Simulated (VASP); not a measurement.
Ca, 2 atoms in the cell. It takes space group P6_3/mmc (No. 194, hexagonal). Conventional cell: a = 4.066 Å, b = 4.066 Å, c = 6.665 Å, α = 90.00°, β = 90.00°, γ = 120.00°. Ca (site symmetry -6m2) has 12 Ca at 4.07 to 4.08 Å within 5.3 Å. This isn't the form of Ca at room conditions, which is fcc.

- Program: VASP 6.6.1
- Task: relaxation of shape and atoms at fixed volume
- Functional: r2SCAN
- Potentials or basis: VASP PAW PBE potentials, release 64 (Ca_sv)
- Cutoff: 600 eV
- k mesh: 12 × 12 × 8
- Occupations: gaussian, width 0.1 eV
- Spin: no spin polarisation
- Dipole correction: no
- Further INCAR settings: ALGO = Normal; EDIFF = 1e-06; IBRION = 2; EDIFFG = -0.01; NSW = 50; ISIF = 4

Potentials or basis: VASP PAW PBE potentials, release 64 (Ca_sv).

Launch:

```bash
$ cat potpaw_PBE.64/Ca_sv/POTCAR > POTCAR
$ cp INCAR.step1 INCAR
$ mpirun -np 1 vasp_std > vasp.out
$ cp INCAR.step2 INCAR
$ mpirun -np 1 vasp_std > vasp.out
```

Hardware: 1 thread of Oxide Virtual Turin-like Processor (shared host).

Q: Estimate the wall time of this run.

A: Run time: 25 min on 1 thread of Oxide Virtual Turin-like Processor, on a shared host, peak memory 0.3 GiB. Counts: k points 95, ion steps 3.
